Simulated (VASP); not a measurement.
# Mg5Se2 (F-43m) in VASP: a series of runs

Mg5Se2 is run at these levels: PBE; tasks: single point.

Everything below comes from runs of VASP 6.6.1. Logs are shortened: lines on timing, memory, paths and dates and some standing lists are left out, and cuts for length are marked.

### 1 The cell of the first run

Symmetry: F-43m, No. 216, cubic system. Conventional cell: a = 9.589 Å, b = 9.589 Å, c = 9.589 Å, α = 90.00°, β = 90.00°, γ = 90.00°. Within 3.2 Å of Mg (site symmetry 3m) lie 1 Se at 2.42 Å and 3 Mg at 2.83 Å. Mg (site symmetry -43m) has 12 Mg at 4.05 Å and 8 Se at 4.15 Å within 5.3 Å. Se (site symmetry -43m) has 4 Mg at 2.42 Å within 3.2 Å. Within 5.2 Å of Se (site symmetry -43m) lie 16 Mg at 3.93 to 4.15 Å and 6 Se at 4.79 Å.

The cell was generated, and may not be a known phase.

### 2 Single point, PBE

Contents of INCAR:

```
SYSTEM = Mg5Se2
ALGO     = Normal         ! electronic algorithm
EDIFF    = 1E-6           ! SCF threshold, eV
ENCUT    = 600            ! plane-wave cutoff, eV
GGA      = PE             ! functional
GGA_COMPAT= .False.      
ISIF     = 2              ! what is computed and relaxed
ISMEAR   = 0              ! smearing method
LASPH    = .True.         ! aspherical terms in the spheres
LCHARG   = .True.         ! write CHGCAR
LELF     = .True.         ! ELF
LREAL    = .False.        ! projectors in reciprocal space
LVHAR    = .True.       
LWAVE    = .False.        ! write WAVECAR
NBANDS   = 20             ! bands
NELM     = 120            ! most SCF steps
PREC     = Accurate       ! precision mode
SIGMA    = 0.2            ! smearing width, eV
```

Contents of KPOINTS:

```
k-points
0
Gamma
  4 4 4
  0 0 0
```

Contents of POSCAR:

```
Mg5Se2
1.0
    0.0000000000      4.7945011651      4.7945011651
    4.7945011651      0.0000000000      4.7945011651
    4.7945011651      4.7945011651      0.0000000000
Mg Se
5 2
Direct
    0.8544847113      0.8544847113      0.8544847113
    0.8544847113      0.8544847113      0.4365458662
    0.8544847113      0.4365458662      0.8544847113
    0.4365458662      0.8544847113      0.8544847113
    0.2500000000      0.2500000000      0.2500000000
    0.0000000000      0.0000000000      0.0000000000
    0.5000000000      0.5000000000      0.5000000000
```

Potentials or basis: VASP PAW PBE potentials, release 64 (Mg, Se).

The run is started by

```console
$ cat potpaw_PBE.64/Mg/POTCAR potpaw_PBE.64/Se/POTCAR > POTCAR
$ mpirun -np 1 vasp_std > vasp.out
```

OUTCAR:

```text
SYSTEM = Mg5Se2
   EDIFF = 1E-6
   ENCUT = 600
   GGA = PE
   ISIF = 2
   ISMEAR = 0
   LASPH = .True.
   LREAL = .False.
   NELM = 120
   PREC = Accurate

 ion  position               nearest neighbor table
   1  0.854  0.854  0.854-   6 2.42   3 2.83   4 2.83   2 2.83
   2  0.854  0.854  0.437-   6 2.42   3 2.83   4 2.83   1 2.83
   3  0.854  0.437  0.854-   6 2.42   2 2.83   4 2.83   1 2.83
   4  0.437  0.854  0.854-   6 2.42   2 2.83   3 2.83   1 2.83
   5  0.250  0.250  0.250-
   6  0.000  0.000  0.000-   1 2.42   2 2.42   3 2.42   4 2.42
   7  0.500  0.500  0.500-

  LATTYP: Found a face centered cubic cell.
 ALAT       =     9.5890023302

  Lattice vectors:

 A1 = (   0.0000000000,   4.7945011651,   4.7945011651)
 A2 = (   4.7945011651,   0.0000000000,   4.7945011651)
 A3 = (   4.7945011651,   4.7945011651,   0.0000000000)

Analysis of symmetry for initial positions (statically):
=====================================================================
 Subroutine PRICEL returns:
 Original cell was already a primitive cell.

 Routine SETGRP: Setting up the symmetry group for a
 face centered cubic supercell.

 Subroutine GETGRP returns: Found 24 space group operations
 (whereof 24 operations were pure point group operations)
 out of a pool of 48 trial point group operations.

The static configuration has the point symmetry T_d .

Analysis of symmetry for dynamics (positions and initial velocities):
=====================================================================
 Subroutine PRICEL returns:
 Original cell was already a primitive cell.

 Routine SETGRP: Setting up the symmetry group for a
 face centered cubic supercell.

 Subroutine GETGRP returns: Found 24 space group operations
 (whereof 24 operations were pure point group operations)
 out of a pool of 48 trial point group operations.

The dynamic configuration has the point symmetry T_d .

 Subroutine INISYM returns: Found 24 space group operations
 (whereof 24 operations are pure point group operations),
 and found     1 'primitive' translations

----------------------------------------------------------------------------------------

                                     Primitive cell

  volume of cell :     220.4247

  direct lattice vectors                    reciprocal lattice vectors
     0.000000000  4.794501165  4.794501165    -0.104286136  0.104286136  0.104286136
     4.794501165  0.000000000  4.794501165     0.104286136 -0.104286136  0.104286136
     4.794501165  4.794501165  0.000000000     0.104286136  0.104286136 -0.104286136

  length of vectors
     6.780448572  6.780448572  6.780448572     0.180628886  0.180628886  0.180628886

  position of ions in fractional coordinates (direct lattice)
     0.854484711  0.854484711  0.854484711
     0.854484711  0.854484711  0.436545866
     0.854484711  0.436545866  0.854484711
     0.436545866  0.854484711  0.854484711
     0.250000000  0.250000000  0.250000000
     0.000000000  0.000000000  0.000000000
     0.500000000  0.500000000  0.500000000

  ion indices of the primitive-cell ions
   primitive index   ion index
                 1           1
                 2           2
                 3           3
                 4           4
                 5           5
                 6           6
                 7           7

----------------------------------------------------------------------------------------

 KPOINTS: k-points

Automatic generation of k-mesh.
 Grid dimensions read from file:
 generate k-points for:    4    4    4

 Generating k-lattice:

  Cartesian coordinates                     Fractional coordinates (reciprocal lattice)
    -0.026071534  0.026071534  0.026071534     0.250000000  0.000000000  0.000000000
     0.026071534 -0.026071534  0.026071534     0.000000000  0.250000000  0.000000000
     0.026071534  0.026071534 -0.026071534     0.000000000  0.000000000  0.250000000

  Length of vectors
     0.045157221  0.045157221  0.045157221

  Shift w.r.t. Gamma in fractional coordinates (k-lattice)
     0.000000000  0.000000000  0.000000000

 Subroutine IBZKPT returns following result:
 ===========================================

 Found      8 irreducible k-points:

 Following reciprocal coordinates:
            Coordinates               Weight
  0.000000  0.000000  0.000000      1.000000
  0.250000  0.000000  0.000000      8.000000
  0.500000  0.000000  0.000000      4.000000
  0.250000  0.250000  0.000000      6.000000
  0.500000  0.250000  0.000000     24.000000
 -0.250000  0.250000  0.000000     12.000000
  0.500000  0.500000  0.000000      3.000000
 -0.250000  0.500000  0.250000      6.000000
   k-points           NKPTS =      8   k-points in BZ     NKDIM =      8   number of bands    NBANDS=     20
   number of dos      NEDOS =    301   number of ions     NIONS =      7
   total plane-waves  NPLWV = 157464
   dimension x,y,z NGX =    54 NGY =   54 NGZ =   54
   dimension x,y,z NGXF=   108 NGYF=  108 NGZF=  108
   ions per type =               5   2
   NGX,Y,Z   is equivalent  to a cutoff of  13.24, 13.24, 13.24 a.u.
   NGXF,Y,Z  is equivalent  to a cutoff of  26.48, 26.48, 26.48 a.u.
 SYSTEM =  Mg5Se2
   PREC   = accura    normal or accurate (medium, high low for compatibility)
   ISTART =      0    job   : 0-new  1-cont  2-samecut
   ICHARG =      2    charge: 1-file 2-atom 10-const
   ISPIN  =      1    spin polarized calculation?
   LNONCOLLINEAR =      F non collinear calculations
   LSORBIT =      F    spin-orbit coupling
   LASPH  =      T    aspherical Exc in radial PAW
   ENCUT  =  600.0 eV  44.10 Ry    6.64 a.u.  13.54 13.54 13.54*2*pi/ulx,y,z
   NELM   =    120;   NELMIN=  2; NELMDL= -5     # of ELM steps
   EDIFF  = 0.1E-05   stopping-criterion for ELM
   LREAL  =      F    real-space projection
   EDIFFG = 0.1E-04   stopping-criterion for IOM
   NSW    =      0    number of steps for IOM
   IBRION =     -1    ionic relax: 0-MD 1-quasi-New 2-CG
   NFREE  =      0    steps in history (QN), initial steepest desc. (CG)
   ISIF   =      2    stress and relaxation
   ISYM   =      2    0-nonsym 1-usesym 2-fastsym
   POTIM  = 0.5000    time-step for ionic-motion
   TEBEG  =    0.0;   TEEND  =   0.0 temperature during run
   PSTRESS=    0.0 pullay stress
   NELECT =      22.0000    total number of electrons
   NUPDOWN=      -1.0000    fix difference up-down
   EMIN   =  10.00;   EMAX   =-10.00  energy-range for DOS
   EFERMI =   0.00;   METHOD = LEGACY
   ISMEAR =     0;   SIGMA  =   0.20  broadening in eV -4-tet -1-fermi 0-gaus
   EFERMI_NEDOS =   21; number of points for ismear=-14 and -15
   IALGO  =     38    algorithm
   IMIX   =      4    mixing-type and parameters
     AMIX     =   0.40;   BMIX     =  1.00
     AMIX_MAG =   1.60;   BMIX_MAG =  1.00
  volume/ion in A,a.u.               =      31.49       212.50
  Fermi-wavevector in a.u.,A,eV,Ry     =   0.759385  1.435031  7.846022  0.576666
  Thomas-Fermi vector in A             =   1.858168
   LORBIT       =      0    0 simple, 1 ext, 2 COOP (PROOUT), +10 PAW based schemes
   GGA     = PE    functional components
   LHFCALC =     F    Hartree Fock is set to
   AEXX    =    0.0000 exact exchange contribution
   IVDW    =     0    specifies the selected vdW correction
   LEPSILON=     F    determine dielectric tensor
   LRPA    =     F    only Hartree local field effects (RPA)
 non-spin polarized calculation
 Gauss-broadening in eV      SIGMA  =   0.20
  energy-cutoff  :      600.00
  volume of cell :      220.42
 maximum number of plane-waves:      7391
   NGX = 27   NGY = 27   NGZ = 27

 number of electron      21.9999998 magnetization

 Free energy of the ion-electron system (eV)
  ---------------------------------------------------
  ext. energy  EPLUGINS =         0.00000000
  ---------------------------------------------------
  free energy    TOTEN  =       -13.36835305 eV

  energy without entropy =      -13.25970909  energy(sigma->0) =      -13.31403107

 E-fermi :   1.5609     XC(G=0):  -7.6214

 val. band max:        1.4181070826   @ k =   0.5000   0.2500   0.0000
 cond. band min:       1.5722360407   @ k =  -0.2500   0.5000   0.2500
 fundamental gap:      0.1541289581
 Fermi energy:         1.5609331846

 k-point     1 :       0.0000    0.0000    0.0000
  band No.  band energies     occupation
      1     -12.6991      2.00000
      2     -10.2603      2.00000
      3      -3.1689      2.00000
      4      -3.1689      2.00000
      5      -3.1689      2.00000
      6      -3.0423      2.00000
[... 12 lines left out ...]
     19       5.2792      0.00000
     20       6.5047      0.00000

 k-point     2 :       0.2500    0.0000    0.0000
  band No.  band energies     occupation
      1     -12.6943      2.00000
      2     -10.2588      2.00000
      3      -3.6376      2.00000
      4      -3.1925      2.00000
      5      -3.1925      2.00000
      6      -2.6390      2.00000
[... 12 lines left out ...]
     19       5.3629      0.00000
     20       6.1578      0.00000

 k-point     3 :       0.5000    0.0000    0.0000
  band No.  band energies     occupation
      1     -12.6895      2.00000
      2     -10.2574      2.00000
      3      -3.8475      2.00000
      4      -3.2147      2.00000
      5      -3.2147      2.00000
      6      -2.5636      2.00000
[... 12 lines left out ...]
     19       5.2928      0.00000
     20       6.0256      0.00000

 k-point     4 :       0.2500    0.2500    0.0000
  band No.  band energies     occupation
      1     -12.6929      2.00000
      2     -10.2573      2.00000
      3      -3.7362      2.00000
      4      -3.2607      2.00000
      5      -3.2607      2.00000
      6      -2.3938      2.00000
[... 12 lines left out ...]
     19       5.0485      0.00000
     20       6.0905      0.00000

 k-point     5 :       0.5000    0.2500    0.0000
  band No.  band energies     occupation
      1     -12.6882      2.00000
      2     -10.2548      2.00000
      3      -3.9233      2.00000
      4      -3.3840      2.00000
      5      -3.2845      2.00000
      6      -2.1665      2.00000
[... 12 lines left out ...]
     19       5.4449      0.00000
     20       5.7977      0.00000

 k-point     6 :      -0.2500    0.2500    0.0000
  band No.  band energies     occupation
      1     -12.6897      2.00000
      2     -10.2563      2.00000
      3      -3.8352      2.00000
      4      -3.3887      2.00000
      5      -3.2181      2.00000
      6      -2.2991      2.00000
[... 12 lines left out ...]
     19       5.2517      0.00000
     20       5.3269      0.00000

 k-point     7 :       0.5000    0.5000    0.0000
  band No.  band energies     occupation
      1     -12.6870      2.00000
      2     -10.2522      2.00000
      3      -4.0471      2.00000
      4      -3.3488      2.00000
      5      -3.3488      2.00000
      6      -2.0355      2.00000
[... 12 lines left out ...]
     19       4.7549      0.00000
     20       5.2516      0.00000

 k-point     8 :      -0.2500    0.5000    0.2500
  band No.  band energies     occupation
      1     -12.6868      2.00000
      2     -10.2532      2.00000
      3      -3.9738      2.00000
      4      -3.4902      2.00000
      5      -3.2859      2.00000
      6      -1.9792      2.00000
[... 12 lines left out ...]
     19       5.1891      0.00000
     20       5.2719      0.00000

------------------------ aborting loop because EDIFF is reached ----------------------------------------

  FORCE on cell =-STRESS in cart. coord.  units (eV):
  Direction    XX          YY          ZZ          XY          YZ          ZX
  --------------------------------------------------------------------------------------
  -------------------------------------------------------------------------------------
  Total        0.5114972      0.5114972      0.5114972      0.0000000      0.0000000      0.0000000
  in kB        3.7178646      3.7178646      3.7178646      0.0000000      0.0000000      0.0000000
  external PRESSURE =       3.7178646 kB  Pullay stress =       0.0000000 kB

 VOLUME and BASIS-vectors are now :
 -----------------------------------------------------------------------------
  energy-cutoff  :      600.00
  volume of cell :      220.42
      direct lattice vectors                 reciprocal lattice vectors
     0.000000000  4.794501165  4.794501165    -0.104286136  0.104286136  0.104286136
     4.794501165  0.000000000  4.794501165     0.104286136 -0.104286136  0.104286136
     4.794501165  4.794501165  0.000000000     0.104286136  0.104286136 -0.104286136

 POSITION                                       TOTAL-FORCE (eV/Angst)
 -----------------------------------------------------------------------------------
      8.19366      8.19366      8.19366         0.012896      0.012896      0.012896
      6.18985      6.18985      8.19366        -0.012896     -0.012896      0.012896
      6.18985      8.19366      6.18985        -0.012896      0.012896     -0.012896
      8.19366      6.18985      6.18985         0.012896     -0.012896     -0.012896
      2.39725      2.39725      2.39725        -0.000000     -0.000000     -0.000000
      0.00000      0.00000      0.00000        -0.000000     -0.000000     -0.000000
      4.79450      4.79450      4.79450        -0.000000     -0.000000     -0.000000
 -----------------------------------------------------------------------------------
    total drift:                                0.000000      0.000000      0.000000

  FREE ENERGIE OF THE ION-ELECTRON SYSTEM (eV)
  ---------------------------------------------------
  free  energy   TOTEN  =       -13.3683530528 eV

  energy  without entropy=      -13.2597090890  energy(sigma->0) =      -13.31403107
```

It took 67 s on 1 thread of Intel Xeon (Emerald Rapids), shared host; peak memory 0.39 GiB.

Results:

* Free energy: -13.3684 eV
* Pressure: 0.4 GPa
* Largest force: 0.022 eV/Å
* Band gap on the k mesh: zero (bands 11 and 12 overlap by 0.98 eV)

Forces on the atoms (eV/Å):
```
Mg   0.013  0.013  0.013
Mg  -0.013 -0.013  0.013
Mg  -0.013  0.013 -0.013
Mg   0.013 -0.013 -0.013
Mg   0.000  0.000  0.000
Se   0.000  0.000  0.000
Se   0.000  0.000  0.000
```

### 3 Single point, PBE

This run uses another cell than the first one, of 33.50 Å³/atom.

Contents of INCAR:

```
  ALGO = Normal
  EDIFF = 1E-6
  ENCUT = 600
  GGA = PE
  GGA_COMPAT = False
  ISIF = 2
  ISMEAR = 0
  LASPH = True
  LCHARG = False
  LREAL = False
  LWAVE = False
  NBANDS = 20
  NELM = 120
  PREC = Accurate
  SIGMA = 0.2
```

Contents of KPOINTS:

```
k-points
0
Gamma
  4 4 4
```

Contents of POSCAR:

```
Mg5Se2
1.0
    0.0000000000      4.8946787226      4.8946787226
    4.8946787226      0.0000000000      4.8946787226
    4.8946787226      4.8946787226      0.0000000000
Mg Se
5 2
Direct
    0.6485206636      0.6485206636      0.6485206636
    0.6485206636      0.6485206636      1.0544380092
    0.6485206636      1.0544380092      0.6485206636
    1.0544380092      0.6485206636      0.6485206636
    0.5000000000      0.5000000000      0.5000000000
    0.0000000000      0.0000000000      0.0000000000
    0.2500000000      0.2500000000      0.2500000000
```

Potentials or basis: VASP PAW PBE potentials, release 64 (Mg, Se).

The run is started by

```console
$ cat potpaw_PBE.64/Mg/POTCAR potpaw_PBE.64/Se/POTCAR > POTCAR
$ mpirun -np 1 vasp_std > vasp.out
```

Run time: 62 s. Hardware: 1 thread of Intel Xeon 8481C, shared host; peak memory 0.43 GiB.

The run converged. Its results:

- Free energy: -8.2489 eV
- Pressure: 0.4 GPa
- Largest force: 0.018 eV/Å
- Band gap on the k mesh: zero (bands 11 and 12 overlap by 0.77 eV)

Forces in eV/Å, atoms in the order of the input:
```
Mg  -0.010 -0.010 -0.010
Mg   0.010  0.010 -0.010
Mg   0.010 -0.010  0.010
Mg  -0.010  0.010  0.010
Mg   0.000  0.000  0.000
Se   0.000  0.000  0.000
Se   0.000  0.000  0.000
```

Levels at points of the mesh, in eV from the Fermi level:
| k point | band 8 | band 9 | band 10 | band 11 | band 12 | band 13 |
| --- | --- | --- | --- | --- | --- | --- |
| (0.00, 0.00, 0.00) | -1.13 | -1.13 | -1.13 | -0.45 | -0.45 | -0.45 |
| (0.50, 0.00, 0.00) | -1.26 | -1.06 | -0.73 | 0.05 | 0.05 | 0.49 |
| (0.50, 0.50, 0.00) | -0.63 | -0.26 | -0.26 | 0.32 | 0.32 | 0.77 |

Caveat: semilocal functionals underestimate gaps, and a narrow one can read as zero.

The gap in the log of VASP goes by the Fermi energy; the results here count the filled bands.